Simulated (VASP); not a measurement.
Input of a VASP 6.6.1 run:

POSCAR

```
CsMgBiO3
1.0
    3.1824692970      1.8373995053      4.0041934164
   -3.1824692970      1.8373995053      4.0041934164
    0.0000000000     -3.6747990107      4.0041934164
Bi Cs Mg O
1 1 1 3
Direct
    0.5716558079      0.5716558079      0.5716558079
    0.8936620321      0.8936620321      0.8936620321
    0.3169409491      0.3169409491      0.3169409491
    0.9790321390      0.4942517759      0.4942517759
    0.4942517759      0.4942517759      0.9790321390
    0.4942517759      0.9790321390      0.4942517759
```

INCAR.step1

```
SYSTEM = CsMgBiO3
  PREC = Accurate
  ENCUT = 920
  ISMEAR = -1
  SIGMA = 0.05
  LREAL = .FALSE.
  LASPH = .TRUE.
  NELM = 120
  NBANDS = 35
  GGA = PE
  ALGO = Normal
  EDIFF = 1E-5
  LWAVE = .TRUE.
  LCHARG = .FALSE.
  GGA_COMPAT = .FALSE.
```

Contents of INCAR.step2:

```
SYSTEM = CsMgBiO3
  PREC = Accurate
  ENCUT = 920
  EDIFF = 1E-6
  ISMEAR = -1
  SIGMA = 0.05
  LREAL = .FALSE.
  LASPH = .TRUE.
  NELM = 120
  ALGO = Normal
  ISIF = 2
  LWAVE = .FALSE.
  LCHARG = .FALSE.
  METAGGA = R2SCAN
  LMIXTAU = .TRUE.
  NBANDS = 35
  ISTART = 1
  GGA_COMPAT = .FALSE.
```

The input KPOINTS:

```
regular mesh
0
G
  6 6 6
  0 0 0
```

Potentials or basis: VASP PAW PBE potentials, release 64 (Bi_d, Cs_sv, Mg_sv, O).

Command:

```bash
$ cat potpaw_PBE.64/Bi_d/POTCAR potpaw_PBE.64/Cs_sv/POTCAR potpaw_PBE.64/Mg_sv/POTCAR potpaw_PBE.64/O/POTCAR > POTCAR
$ cp INCAR.step1 INCAR
$ mpirun -np 1 vasp_std > vasp.out
$ cp INCAR.step2 INCAR
$ mpirun -np 1 vasp_std > vasp.out
```

(1) What does it give for the largest force?

(2) Estimate the band gap on the k mesh.

Results:

(1) 0.157 eV/Å.

(2) 3.37 eV (least direct gap 3.50 eV).

Caveat: the PAW data sets were made with another functional, which shifts forces and pressure a little; spin-orbit coupling is left out, which moves the levels of the heavy elements.

Time and hardware: the r2SCAN single point behind this (6 atoms in its input) took 11 min (wall time) on one MPI rank of Intel Xeon 6975P-C (Granite Rapids). The host was shared with other jobs, which can slow a run.
